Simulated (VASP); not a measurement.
# ZnCu2SnSe4: single point with PBE

The system is ZnCu2SnSe4.

```
Sn Se Zn Cu
1.0
    -2.85678    2.85678    5.73983
     2.85678   -2.85678    5.73983
     2.85678    2.85678   -5.73983
Sn Se Zn Cu
1 4 1 2
Direct
  0.50000 0.50000 0.00000
  0.36086 0.89047 0.99068
  0.89979 0.37018 0.00932
  0.10953 0.10021 0.47039
  0.62982 0.63914 0.52961
  0.75000 0.25000 0.50000
  0.00000 0.00000 0.00000
  0.25000 0.75000 0.50000
```

| Quantity | Value |
| --- | --- |
| Program | VASP 6.6.1 |
| Task | single point |
| Functional | PBE |
| Potentials or basis | VASP PAW PBE potentials, release 64 (Sn_d, Se, Zn, Cu) |
| Cutoff | 520 eV |
| k mesh | 6 × 6 × 6 |
| Occupations | fermi-dirac, width 0.05 eV |
| Spin | no spin polarisation |

```json
{
 "Pressure": "1.4 GPa",
 "Largest force": "0.018 eV/Å",
 "Band gap on the k mesh": "0.01 eV"
}
```

Forces in eV/Å, atoms in the order of the input:
```
Sn   0.000  0.000  0.000
Se  -0.009  0.014 -0.006
Se   0.009 -0.014 -0.006
Se   0.014  0.009  0.006
Se  -0.014 -0.009  0.006
Zn   0.000  0.000  0.000
Cu   0.000  0.000  0.000
Cu   0.000  0.000  0.000
```

Stress tensor (GPa, compression positive):
```
1.47 0.00 0.00
0.00 1.47 0.00
0.00 0.00 1.34
```

Levels at points of the mesh, in eV from the valence-band top:
| k point | band 34 | band 35 | band 36 | band 37 | band 38 | band 39 |
| --- | --- | --- | --- | --- | --- | --- |
| (0.00, 0.00, 0.00) | -0.25 | 0.00 | 0.00 | 0.01 | 1.75 | 2.29 |
| (0.50, 0.00, 0.00) | -1.19 | -1.08 | -0.56 | 1.30 | 2.76 | 2.91 |
| (0.50, 0.50, 0.00) | -0.75 | -0.54 | -0.38 | 0.16 | 1.81 | 2.65 |
| (0.50, 0.50, 0.50) | -1.13 | -0.89 | -0.89 | 0.85 | 1.78 | 1.78 |

It took 5.6 min on 1 thread of Intel(R) Xeon(R) 6975P-C (Granite Rapids) (shared host), peak memory 0.61 GiB.

Caveat: the smearing spreads over this small gap; semilocal functionals underestimate gaps, and a narrow one can read as zero; spin-orbit coupling is left out, which moves the levels of the heavy elements. A k mesh can miss the band edges.
